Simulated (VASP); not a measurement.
# EuMn3 in VASP: further runs

Runs on EuMn3. Level: PBE. Tasks: single point.

Program: VASP 6.6.1. These are calculated values, not measurements. Logs are shortened: lines on timing, memory, paths and dates and some standing lists are left out, and cuts for length are marked.

### 1 The cell of the first run

Symmetry: Pm-3m, No. 221, cubic system. Conventional cell: a = 4.126 Å, b = 4.126 Å, c = 4.126 Å, α = 90.00°, β = 90.00°, γ = 90.00°. Within 3.8 Å of Eu (site symmetry m-3m) lie 12 Mn at 2.92 Å. Mn (site symmetry 4/mmm) has 4 Eu at 2.92 Å and 8 Mn at 2.92 Å within 3.8 Å.

### 2 Single point, PBE, collinear spin, ferrimagnetic start (17.56 Å³/atom)

Contents of INCAR:

```
SYSTEM = EuMn3
  PREC = Accurate
  ENCUT = 520
  EDIFF = 1E-6
  ISMEAR = 0
  SIGMA = 0.05
  LREAL = .False.
  LASPH = .True.
  NELM = 150
  ALGO = Normal
  ISIF = 2
  LWAVE = .False.
  LCHARG = .True.
  ISPIN = 2
  MAGMOM = 7.21 -3.8 -3.8 -3.8
  LORBIT = 11
  LMAXMIX = 6
  GGA = PE
  LELF = .True.
  LVHAR = .True.
  NBANDS = 40
```

Contents of KPOINTS:

```
regular mesh
0
Gamma
  8 8 8
  0 0 0
```

Contents of POSCAR:

```
EuMn3
1.0
    4.1263427890      0.0000000000      0.0000000000
    0.0000000000      4.1263427890      0.0000000000
    0.0000000000      0.0000000000      4.1263427890
Eu Mn
1 3
Direct
    0.0000000000      0.0000000000      0.0000000000
    0.0000000000      0.5000000000      0.5000000000
    0.5000000000      0.5000000000      0.0000000000
    0.5000000000      0.0000000000      0.5000000000
```

Potentials or basis: VASP PAW PBE potentials, release 64 (Eu, Mn_pv).

Launch:

```
$ cat potpaw_PBE.64/Eu/POTCAR potpaw_PBE.64/Mn_pv/POTCAR > POTCAR
$ mpirun -np 1 vasp_std > vasp.out
```

OUTCAR:

```text
SYSTEM = EuMn3
   PREC = Accurate
   ENCUT = 520
   EDIFF = 1E-6
   ISMEAR = 0
   LREAL = .False.
   LASPH = .True.
   NELM = 150
   ISIF = 2
   ISPIN = 2
   LORBIT = 11
   GGA = PE

 ion  position               nearest neighbor table
   1  0.000  0.000  0.000-   2 2.92   3 2.92   4 2.92   2 2.92   4 2.92   2 2.92   3 2.92   2 2.92
                             3 2.92   4 2.92   4 2.92   3 2.92
   2  0.000  0.500  0.500-   1 2.92   3 2.92   4 2.92   1 2.92   3 2.92   1 2.92   4 2.92   1 2.92
                             3 2.92   4 2.92   3 2.92   4 2.92
   3  0.500  0.500  0.000-   1 2.92   2 2.92   4 2.92   2 2.92   4 2.92   1 2.92   4 2.92   4 2.92
                             1 2.92   2 2.92   2 2.92   1 2.92
   4  0.500  0.000  0.500-   1 2.92   2 2.92   3 2.92   1 2.92   3 2.92   2 2.92   3 2.92   3 2.92
                             1 2.92   2 2.92   1 2.92   2 2.92

  LATTYP: Found a simple cubic cell.
 ALAT       =     4.1263427890

  Lattice vectors:

 A1 = (   4.1263427890,   0.0000000000,   0.0000000000)
 A2 = (   0.0000000000,   4.1263427890,   0.0000000000)
 A3 = (   0.0000000000,   0.0000000000,   4.1263427890)

Analysis of symmetry for initial positions (statically):
=====================================================================
 Subroutine PRICEL returns:
 Original cell was already a primitive cell.

 Routine SETGRP: Setting up the symmetry group for a
 simple cubic supercell.

 Subroutine GETGRP returns: Found 48 space group operations
 (whereof 48 operations were pure point group operations)
 out of a pool of 48 trial point group operations.

The static configuration has the point symmetry O_h .

Analysis of symmetry for dynamics (positions and initial velocities):
=====================================================================
 Subroutine PRICEL returns:
 Original cell was already a primitive cell.

 Routine SETGRP: Setting up the symmetry group for a
 simple cubic supercell.

 Subroutine GETGRP returns: Found 48 space group operations
 (whereof 48 operations were pure point group operations)
 out of a pool of 48 trial point group operations.

The dynamic configuration has the point symmetry O_h .

Analysis of structural, dynamic, and magnetic symmetry:
=====================================================================
 Subroutine PRICEL returns:
 Original cell was already a primitive cell.

 Routine SETGRP: Setting up the symmetry group for a
 simple cubic supercell.

 Subroutine GETGRP returns: Found 48 space group operations
 (whereof 48 operations were pure point group operations)
 out of a pool of 48 trial point group operations.

The overall configuration has the point symmetry O_h .

 Subroutine INISYM returns: Found 48 space group operations
 (whereof 48 operations are pure point group operations),
 and found     1 'primitive' translations

----------------------------------------------------------------------------------------

                                     Primitive cell

  volume of cell :      70.2580

  direct lattice vectors                    reciprocal lattice vectors
     4.126342789  0.000000000  0.000000000     0.242345353  0.000000000  0.000000000
     0.000000000  4.126342789  0.000000000     0.000000000  0.242345353  0.000000000
     0.000000000  0.000000000  4.126342789     0.000000000  0.000000000  0.242345353

  length of vectors
     4.126342789  4.126342789  4.126342789     0.242345353  0.242345353  0.242345353

  position of ions in fractional coordinates (direct lattice)
     0.000000000  0.000000000  0.000000000
     0.000000000  0.500000000  0.500000000
     0.500000000  0.500000000  0.000000000
     0.500000000  0.000000000  0.500000000

  ion indices of the primitive-cell ions
   primitive index   ion index
                 1           1
                 2           2
                 3           3
                 4           4

----------------------------------------------------------------------------------------

 KPOINTS: regular mesh
[... 24 lines left out ...]
            Coordinates               Weight
  0.000000  0.000000  0.000000      1.000000
  0.125000  0.000000  0.000000      6.000000
  0.250000  0.000000  0.000000      6.000000
  0.375000  0.000000  0.000000      6.000000
  0.500000  0.000000  0.000000      3.000000
  0.125000  0.125000  0.000000     12.000000
[... 16 lines left out ...]
  0.375000  0.375000  0.125000     24.000000
  0.500000  0.375000  0.125000     24.000000
 [... further k-points ...]
   k-points           NKPTS =     35   k-points in BZ     NKDIM =     35   number of bands    NBANDS=     40
   number of dos      NEDOS =    301   number of ions     NIONS =      4
   total plane-waves  NPLWV =  32768
   dimension x,y,z NGX =    32 NGY =   32 NGZ =   32
   dimension x,y,z NGXF=    64 NGYF=   64 NGZF=   64
   ions per type =               1   3
   NGX,Y,Z   is equivalent  to a cutoff of  12.89, 12.89, 12.89 a.u.
   NGXF,Y,Z  is equivalent  to a cutoff of  25.78, 25.78, 25.78 a.u.
 SYSTEM =  EuMn3
   PREC   = accura    normal or accurate (medium, high low for compatibility)
   ISTART =      0    job   : 0-new  1-cont  2-samecut
   ICHARG =      2    charge: 1-file 2-atom 10-const
   ISPIN  =      2    spin polarized calculation?
   LNONCOLLINEAR =      F non collinear calculations
   LSORBIT =      F    spin-orbit coupling
   LASPH  =      T    aspherical Exc in radial PAW
   ENCUT  =  520.0 eV  38.22 Ry    6.18 a.u.   7.67  7.67  7.67*2*pi/ulx,y,z
   NELM   =    150;   NELMIN=  2; NELMDL= -5     # of ELM steps
   EDIFF  = 0.1E-05   stopping-criterion for ELM
   LREAL  =      F    real-space projection
   EDIFFG = 0.1E-04   stopping-criterion for IOM
   NSW    =      0    number of steps for IOM
   IBRION =     -1    ionic relax: 0-MD 1-quasi-New 2-CG
   NFREE  =      0    steps in history (QN), initial steepest desc. (CG)
   ISIF   =      2    stress and relaxation
   ISYM   =      2    0-nonsym 1-usesym 2-fastsym
   POTIM  = 0.5000    time-step for ionic-motion
   TEBEG  =    0.0;   TEEND  =   0.0 temperature during run
   PSTRESS=    0.0 pullay stress
   NELECT =      56.0000    total number of electrons
   NUPDOWN=      -1.0000    fix difference up-down
   EMIN   =  10.00;   EMAX   =-10.00  energy-range for DOS
   EFERMI =   0.00;   METHOD = LEGACY
   ISMEAR =     0;   SIGMA  =   0.05  broadening in eV -4-tet -1-fermi 0-gaus
   EFERMI_NEDOS =   21; number of points for ismear=-14 and -15
   IALGO  =     38    algorithm
   IMIX   =      4    mixing-type and parameters
     AMIX     =   0.40;   BMIX     =  1.00
     AMIX_MAG =   1.60;   BMIX_MAG =  1.00
  volume/ion in A,a.u.               =      17.56       118.53
  Fermi-wavevector in a.u.,A,eV,Ry     =   1.517885  2.868387 31.347481  2.303975
  Thomas-Fermi vector in A             =   2.627080
   LORBIT       =     11    0 simple, 1 ext, 2 COOP (PROOUT), +10 PAW based schemes
   GGA     = PE    functional components
   LHFCALC =     F    Hartree Fock is set to
   AEXX    =    0.0000 exact exchange contribution
   IVDW    =     0    specifies the selected vdW correction
   LEPSILON=     F    determine dielectric tensor
   LRPA    =     F    only Hartree local field effects (RPA)
 spin polarized calculation
 Gauss-broadening in eV      SIGMA  =   0.05
  energy-cutoff  :      520.00
  volume of cell :       70.26
 maximum number of plane-waves:      1924
 NGX is ok and might be reduce to    32

 number of electron      55.9999948 magnetization      -3.5915076

 Free energy of the ion-electron system (eV)
  ---------------------------------------------------
  ext. energy  EPLUGINS =         0.00000000
  ---------------------------------------------------
  free energy    TOTEN  =       -36.60456933 eV

  energy without entropy =      -36.59939932  energy(sigma->0) =      -36.60198433

 E-fermi :   5.9640     XC(G=0): -11.7144

 val. band max:        5.9619688201   @ k =   0.5000   0.2500   0.2500
 cond. band min:       5.9755276505   @ k =   0.2500   0.1250   0.0000
 fundamental gap:      0.0135588304
 Fermi energy:         5.9639952912

 spin component 1

 k-point     1 :       0.0000    0.0000    0.0000
  band No.  band energies     occupation
      1     -39.9129      1.00000
      2     -39.9129      1.00000
      3     -39.9129      1.00000
      4     -39.8744      1.00000
      5     -39.8744      1.00000
      6     -39.8744      1.00000
[... 1021 lines left out ...]
     39       9.3429      0.00000
     40       9.5933      0.00000

 [... further k-points ...]

 spin component 2

 k-point     1 :       0.0000    0.0000    0.0000
  band No.  band energies     occupation
      1     -43.4821      1.00000
      2     -43.4821      1.00000
      3     -43.4821      1.00000
      4     -43.4473      1.00000
      5     -43.4473      1.00000
      6     -43.4473      1.00000
[... 1021 lines left out ...]
     39       9.9424      0.00000
     40       9.9914      0.00000

 [... further k-points ...]

------------------------ aborting loop because EDIFF is reached ----------------------------------------

  FORCE on cell =-STRESS in cart. coord.  units (eV):
  Direction    XX          YY          ZZ          XY          YZ          ZX
  --------------------------------------------------------------------------------------
  -------------------------------------------------------------------------------------
  Total        0.0191937      0.0191937      0.0191937     -0.0000000      0.0000000     -0.0000000
  in kB        0.4376972      0.4376972      0.4376972     -0.0000000      0.0000000     -0.0000000
  external PRESSURE =       0.4376972 kB  Pullay stress =       0.0000000 kB

 VOLUME and BASIS-vectors are now :
 -----------------------------------------------------------------------------
  energy-cutoff  :      520.00
  volume of cell :       70.26
      direct lattice vectors                 reciprocal lattice vectors
     4.126342789  0.000000000  0.000000000     0.242345353  0.000000000  0.000000000
     0.000000000  4.126342789  0.000000000     0.000000000  0.242345353  0.000000000
     0.000000000  0.000000000  4.126342789     0.000000000  0.000000000  0.242345353

 POSITION                                       TOTAL-FORCE (eV/Angst)
 -----------------------------------------------------------------------------------
      0.00000      0.00000      0.00000         0.000000      0.000000      0.000000
      0.00000      2.06317      2.06317         0.000000      0.000000      0.000000
      2.06317      2.06317      0.00000         0.000000      0.000000      0.000000
      2.06317      0.00000      2.06317         0.000000      0.000000      0.000000
 -----------------------------------------------------------------------------------
    total drift:                                0.000000     -0.000000     -0.000000

  FREE ENERGIE OF THE ION-ELECTRON SYSTEM (eV)
  ---------------------------------------------------
  free  energy   TOTEN  =       -36.6045693341 eV

  energy  without entropy=      -36.5993993170  energy(sigma->0) =      -36.60198433

 total charge

# of ion       s       p       d       f       tot
--------------------------------------------------
    1        2.103   5.678   0.755   6.371  14.908
    2        0.339   6.185   5.008   0.000  11.533
    3        0.339   6.185   5.008   0.000  11.533
    4        0.339   6.185   5.008   0.000  11.533
--------------------------------------------------
tot          3.122  24.235  15.780   6.371  49.507

 magnetization (x)

# of ion       s       p       d       f       tot
--------------------------------------------------
    1        0.013  -0.110   0.277   6.279   6.459
    2       -0.003  -0.003  -3.366   0.000  -3.372
    3       -0.003  -0.003  -3.366   0.000  -3.372
    4       -0.003  -0.003  -3.366   0.000  -3.372
--------------------------------------------------
tot          0.004  -0.119  -9.822   6.279  -3.658
```

Run time: 5.5 min. Hardware: 1 thread of AMD EPYC 9R45 (Zen 5), shared host; peak memory 0.29 GiB.

Results:

```
Free energy                                           : -36.6046 eV
Pressure                                              : 0.0 GPa
Net moment                                            : -3.59 μB per cell
Site moments                                          : Eu +6.46; Mn -3.37 μB
Valence electrons inside the program's atomic spheres : Eu 14.91; Mn 11.53
```

Levels at points of the mesh, in eV from the Fermi level:
Spin up:
```tsv
k point	band 24	band 25	band 26	band 27	band 28	band 29	band 30	band 31
(0.00, 0.00, 0.00)	-0.76	-0.76	-0.76	-0.67	0.98	0.98	0.98	2.19
(0.50, 0.00, 0.00)	-0.41	-0.41	-0.18	-0.14	0.10	0.41	0.41	1.23
(0.50, 0.50, 0.00)	-0.70	-0.25	-0.25	0.18	0.41	0.48	0.48	0.48
(0.50, 0.50, 0.50)	-0.76	0.25	0.63	0.63	0.63	1.09	1.09	1.09
```
Spin down:
```
           k point  band 28  band 29  band 30  band 31  band 32  band 33
(0.00, 0.00, 0.00)    -0.58    -0.58     2.31     2.31     2.31     2.84
(0.50, 0.00, 0.00)    -1.59    -1.18    -0.58     1.98     1.98     2.49
(0.50, 0.50, 0.00)    -1.64    -1.31    -0.93     0.98     0.98     3.12
(0.50, 0.50, 0.50)    -0.77    -0.77     1.57     1.57     1.57     1.74
```

Caveat: spin-orbit coupling is left out, which moves the levels of the heavy elements; semilocal functionals describe open f shells poorly, which spoils levels, moments and volumes. The state reached can hang on the start; a lower one may exist.

### 3 Single point, PBE, collinear spin, ferrimagnetic start

Contents of INCAR:

```
PREC = Accurate ; ENCUT = 520
EDIFF = 1E-6 ; ISMEAR = 0
SIGMA = 0.05 ; LREAL = F
LASPH = T ; NELM = 150
ALGO = Fast ; ISIF = 2
LWAVE = F ; LCHARG = T
ISPIN = 2 ; MAGMOM = 7.19 -3.77 -3.77 -3.77
LORBIT = 11 ; LMAXMIX = 6
GGA = PE ; LELF = T
LVHAR = T ; NBANDS = 40
```

Contents of KPOINTS:

```
regular mesh
0
Gamma
  8 8 8
```

POSCAR is that of step 2.

Potentials or basis: VASP PAW PBE potentials, release 64 (Eu, Mn_pv).

Launch:

```
$ cat potpaw_PBE.64/Eu/POTCAR potpaw_PBE.64/Mn_pv/POTCAR > POTCAR
$ mpirun -np 1 vasp_std > vasp.out
```

Wall time 8.6 min (1 thread of AMD EPYC 9R45 (Zen 5), shared host); peak memory 0.29 GiB.

It converged, with:

- Free energy: -36.6046 eV
- Pressure: 0.1 GPa
- Net moment: -3.59 μB per cell
- Site moments: Eu +6.46; Mn -3.37 μB
- Valence electrons inside the program's atomic spheres: Eu 14.91; Mn 11.53

Levels at points of the mesh, in eV from the Fermi level:
Spin up:
| k point | band 23 | band 24 | band 25 | band 26 | band 27 | band 28 | band 29 | band 30 | band 31 | band 32 |
| --- | --- | --- | --- | --- | --- | --- | --- | --- | --- | --- |
| (0.00, 0.00, 0.00) | -0.84 | -0.76 | -0.76 | -0.76 | -0.67 | 0.98 | 0.98 | 0.98 | 2.19 | 2.19 |
| (0.50, 0.00, 0.00) | -0.80 | -0.41 | -0.41 | -0.18 | -0.14 | 0.10 | 0.41 | 0.41 | 1.39 | 1.47 |
| (0.50, 0.50, 0.00) | -0.75 | -0.70 | -0.25 | -0.25 | 0.18 | 0.41 | 0.48 | 0.48 | 0.58 | 1.24 |
| (0.50, 0.50, 0.50) | -0.76 | -0.76 | 0.25 | 0.63 | 0.63 | 0.64 | 1.09 | 1.09 | 1.09 | 1.17 |
Spin down:
| k point | band 28 | band 29 | band 30 | band 31 | band 32 | band 33 |
| --- | --- | --- | --- | --- | --- | --- |
| (0.00, 0.00, 0.00) | -0.58 | -0.58 | 2.31 | 2.31 | 2.31 | 2.84 |
| (0.50, 0.00, 0.00) | -1.59 | -1.18 | -0.58 | 1.98 | 1.98 | 2.49 |
| (0.50, 0.50, 0.00) | -1.64 | -1.31 | -0.93 | 0.98 | 0.98 | 3.12 |
| (0.50, 0.50, 0.50) | -0.78 | -0.78 | 1.57 | 1.73 | 1.74 | 1.74 |

Caveat: spin-orbit coupling is left out, which moves the levels of the heavy elements; semilocal functionals describe open f shells poorly, which spoils levels, moments and volumes.

### 4 Single point, PBE, collinear spin, ferrimagnetic start

Contents of INCAR:

```
SYSTEM = EuMn3
PREC = Accurate ; ENCUT = 520
EDIFF = 1E-6 ; ISMEAR = 0
SIGMA = 0.05 ; LREAL = .FALSE.
LASPH = .TRUE. ; NELM = 150
ALGO = Normal ; ISIF = 2
LWAVE = .FALSE. ; LCHARG = .FALSE.
ISPIN = 2 ; MAGMOM = 7 -3.5 -3.5 -3.5
LORBIT = 11 ; LMAXMIX = 6
GGA = PE ; NBANDS = 40
```

Contents of KPOINTS:

```
regular mesh
0
G
  8 8 8
  0 0 0
```

POSCAR is that of step 3.

Launch:

```
$ cat potpaw_PBE.64/Eu/POTCAR potpaw_PBE.64/Mn_pv/POTCAR > POTCAR
$ mpirun -np 1 vasp_std > vasp.out
```

Run time: 6.2 min. Hardware: 1 thread of AMD EPYC 9R45 (Zen 5), shared host; peak memory 0.29 GiB.

The run converged. Its results:

| Property | Result |
| --- | --- |
| Free energy | -36.6046 eV |
| Pressure | 0.1 GPa |
| Net moment | -3.59 μB per cell |
| Site moments | Eu +6.46; Mn -3.37 μB |
| Valence electrons inside the program's atomic spheres | Eu 14.91; Mn 11.53 |

Levels at points of the mesh, in eV from the Fermi level:
Spin up:
| k point | band 23 | band 24 | band 25 | band 26 | band 27 | band 28 | band 29 | band 30 | band 31 | band 32 |
| --- | --- | --- | --- | --- | --- | --- | --- | --- | --- | --- |
| (0.00, 0.00, 0.00) | -0.84 | -0.76 | -0.76 | -0.76 | -0.67 | 0.98 | 0.98 | 0.98 | 2.19 | 2.19 |
| (0.50, 0.00, 0.00) | -0.80 | -0.41 | -0.41 | -0.18 | -0.14 | 0.10 | 0.41 | 0.41 | 1.23 | 1.43 |
| (0.50, 0.50, 0.00) | -0.75 | -0.70 | -0.25 | -0.25 | 0.18 | 0.41 | 0.48 | 0.48 | 0.48 | 0.76 |
| (0.50, 0.50, 0.50) | -0.76 | -0.76 | 0.25 | 0.63 | 0.63 | 0.63 | 1.09 | 1.09 | 1.09 | 1.17 |
Spin down:
```
           k point  band 27  band 28  band 29  band 30  band 31  band 32  band 33  band 34
(0.00, 0.00, 0.00)    -0.58    -0.58    -0.58     2.31     2.31     2.31     2.84     2.84
(0.50, 0.00, 0.00)    -1.59    -1.59    -1.18    -0.58     1.98     1.98     2.49     3.59
(0.50, 0.50, 0.00)    -1.74    -1.64    -1.31    -0.93     0.98     0.98     3.12     3.12
(0.50, 0.50, 0.50)    -0.78    -0.78    -0.78     1.57     1.57     1.57     1.74     1.74
```

Caveat: spin-orbit coupling is left out, which moves the levels of the heavy elements; semilocal functionals describe open f shells poorly, which spoils levels, moments and volumes. The state reached can hang on the start; a lower one may exist.

(Part 1 of 2 ends here.)
